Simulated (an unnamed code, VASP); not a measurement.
**MgCd3S4: VASP beside the unnamed code**

```
Mg Cd S
1.0
    -2.84091    2.84091    5.68183
     2.84091   -2.84091    5.68183
     2.84091    2.84091   -5.68183
Mg Cd S
1 3 4
Cartesian
  0.0000 0.0000 0.0000
  0.0000 0.0000 5.6818
  0.0000 2.8409 2.8409
  2.8409 0.0000 2.8409
  0.0000 0.0000 8.5227
  0.0000 0.0000 2.8409
  0.0000 2.8409 0.0000
  2.8409 0.0000 0.0000
```

Alike in both runs: task relaxation of cell and atoms; functional PBE; k mesh 4 × 4 × 4; occupations gaussian, width 0.1 eV; no spin polarisation.

```csv
,VASP,unnamed code
version,VASP 6.6.1,unnamed code
potentials or method,"VASP PAW PBE potentials, release 64 (Mg, Cd, S)","scalar-relativistic, plane waves, PAW"
plane-wave cutoff (eV),600,420
valence electrons in the cell,62,94
```

```tsv
	VASP	unnamed code	unnamed code less VASP
gap on the k mesh at the Fermi level, each at its own relaxed structure (eV)	0.25	0.25	+0.006
relaxed volume (Å³/atom)	20.20	20.13	-0.070
relaxed length of the cell vector where the two differ most in proportion (Å)	6.674	6.665	-0.0089
```

VASP's potentials hold 62 valence electrons a cell and the unnamed code's 94, so a difference there can come from the potentials and not from the codes.

How long it took:

|  | VASP | unnamed code |
| --- | --- | --- |
| wall time | not given | 16 s |
| run on | 1 core | 1 thread |
| processor | Intel Xeon 6975P-C (Granite Rapids) | AMD EPYC 9R45 (Zen 5) |
| launch command | `mpirun -np 1 vasp_std > vasp.out` | `dft run input.yaml --threads 1 --pin off --max-ram 2560MiB --backend cpu --events-out ev --progress --plain --runs-dir out` |

Each run was timed once on a shared host, so it is rough. The unnamed code's time covers its whole relaxation, of 5 steps. The unnamed code was a development build. These times show the scale of the cost.
